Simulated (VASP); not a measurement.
Here is a VASP 6.6.1 calculation.

Contents of INCAR:

```
SYSTEM = TiB2
  ALGO = Normal
  DIPOL = 0.5 0.5 0.493
  EDIFF = 1E-7
  ENCUT = 520
  GGA = PE
  IDIPOL = 3
  ISIF = 2
  ISMEAR = 0
  LASPH = .True.
  LCHARG = .True.
  LDIPOL = .True.
  LELF = .True.
  LREAL = .False.
  LVACPOTAV = .True.
  LVHAR = .True.
  LWAVE = .False.
  NBANDS = 16
  NELM = 60
  PREC = Accurate
  SIGMA = 0.1
```

Contents of KPOINTS:

```
k-points
0
Gamma
  6 6 1
  0 0 0
```

Contents of POSCAR:

```
TiB2
1.0
    3.3603185700      0.0000000000      0.0000000000
   -1.6801592800      2.9101212400      0.0000000000
    0.0000000000      0.0000000000     15.0000000000
Ti B
1 2
Direct
    0.0000000000      0.0000000000      0.5212007500
    0.3333333300      0.6666666700      0.4787992500
    0.6666666700      0.3333333300      0.4787992500
```

Potentials or basis: VASP PAW PBE potentials, release 64 (Ti_sv, B).

Launch:

```bash
$ cat potpaw_PBE.64/Ti_sv/POTCAR potpaw_PBE.64/B/POTCAR > POTCAR
$ mpirun -np 1 vasp_std > vasp.out
```

Q: Estimate the band gap on the k mesh.

A: 0.16 eV (least direct gap 0.50 eV).

Q: Predict the largest force.

A: 5.984 eV/Å.

Forces in eV/Å, atoms in the order of the input:
```
Ti   0.000  0.000  5.984
B    0.000  0.000 -2.992
B    0.000  0.000 -2.992
```

Cost: the PBE single point behind this (3 atoms in its input) needed 85 s on one MPI rank of Intel Xeon 8259CL. The host was shared with other jobs, which can slow a run.
